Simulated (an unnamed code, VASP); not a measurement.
**ZnCu2SnSe4 in VASP and in the unnamed code**

Contents of INCAR:

```
SYSTEM = ZnCu2SnSe4
PREC = Accurate
ENCUT = 520
EDIFF = 1E-6
ISMEAR = 0
SIGMA = 0.05
LREAL = .FALSE.
LASPH = .TRUE.
NELM = 80
ALGO = Normal
ISIF = 2
LWAVE = .FALSE.
LCHARG = .FALSE.
GGA = PE
NBANDS = 46
```

KPOINTS

```
regular mesh
0
G
  6 6 6
  0 0 0
```

The input POSCAR:

```
ZnCu2SnSe4
1.0
    5.7712740000      0.0000000000      0.0000000000
    0.0000000000      5.7712740000      0.0000000000
   -2.8856370000     -2.8856370000      5.7398310000
Zn Cu Sn Se
1 2 1 4
Direct
    0.2500000000      0.7500000000      0.5000000000
    0.7500000000      0.2500000000      0.5000000000
    0.0000000000      0.0000000000      0.0000000000
    0.5000000000      0.5000000000      0.0000000000
    0.6365340000      0.6297540000      0.7400410000
    0.1035070000      0.1102870000      0.7400410000
    0.3702460000      0.8964930000      0.2599590000
    0.8897130000      0.3634660000      0.2599590000
```

Input for the unnamed code:

```yaml
crystal:
  lattice:
    - [5.771274, 0.0, 0.0]
    - [0.0, 5.771274, 0.0]
    - [-2.885637, -2.885637, 5.739831]
  atoms:
    - { symbol: Zn, position: [0.25, 0.75, 0.5] }
    - { symbol: Cu, position: [0.75, 0.25, 0.5] }
    - { symbol: Cu, position: [0.0, 0.0, 0.0] }
    - { symbol: Sn, position: [0.5, 0.5, 0.0] }
    - { symbol: Se, position: [0.636534, 0.629754, 0.740041] }
    - { symbol: Se, position: [0.103507, 0.110287, 0.740041] }
    - { symbol: Se, position: [0.370246, 0.896493, 0.259959] }
    - { symbol: Se, position: [0.889713, 0.363466, 0.259959] }
basis:
  ecutwfc: 420
  fft_grid_basis: typed
kpoints:
  mp_grid: { grid: [6, 6, 6] }
hamiltonian:
  xc: pbe
  pseudopotentials: { kind: paw }
scf:
  occupations: { method: gaussian, width: 0.05 }
output:
  forces: true
  stress: true
  eigenvalues: true
  bader: true
  write_density: true
  volumetric_format: npy
  elf: true
```

Alike in both runs: task single point; functional PBE; k mesh 6 × 6 × 6; occupations gaussian, width 0.05 eV; no spin polarisation.

|  | VASP | unnamed code |
| --- | --- | --- |
| version | VASP 6.6.1 | unnamed code |
| potentials or method | VASP PAW PBE potentials, release 64 (Zn, Cu, Sn_d, Se) | scalar-relativistic, plane waves, PAW |
| plane-wave cutoff (eV) | 520 | 420 |
| valence electrons in the cell | 72 | 128 |

|  | VASP | unnamed code | unnamed code less VASP |
| --- | --- | --- | --- |
| gap on the k mesh at the Fermi level (eV) | 0.05 | 0.05 | +0.001 |
| pressure (GPa) | 0.3 | 0.1 | -0.14 |
| traceless stress, the component that is largest in VASP (GPa) | 0.08 | 0.08 | +0.002 |
| rms of the force components (eV/Å) | 0.038 | 0.044 | +0.0055 |

Atom by atom the forces differ by 0.007 eV/Å (rms over components). VASP's potentials hold 72 valence electrons a cell and the unnamed code's 128, so a difference there can come from the potentials and not from the codes.

How long it took:

- unnamed code: 78 s of wall time on 2 threads of an Intel Xeon at 2.7 GHz, started by `dft run input.yaml --threads 2 --pin off --max-ram 4096MiB --backend cpu --events-out ev --progress --plain --runs-dir out`.

Each run was timed once on a shared host, so it is rough. A time includes anything else that the run computed. The unnamed code was a development build. These times show the scale of the cost.
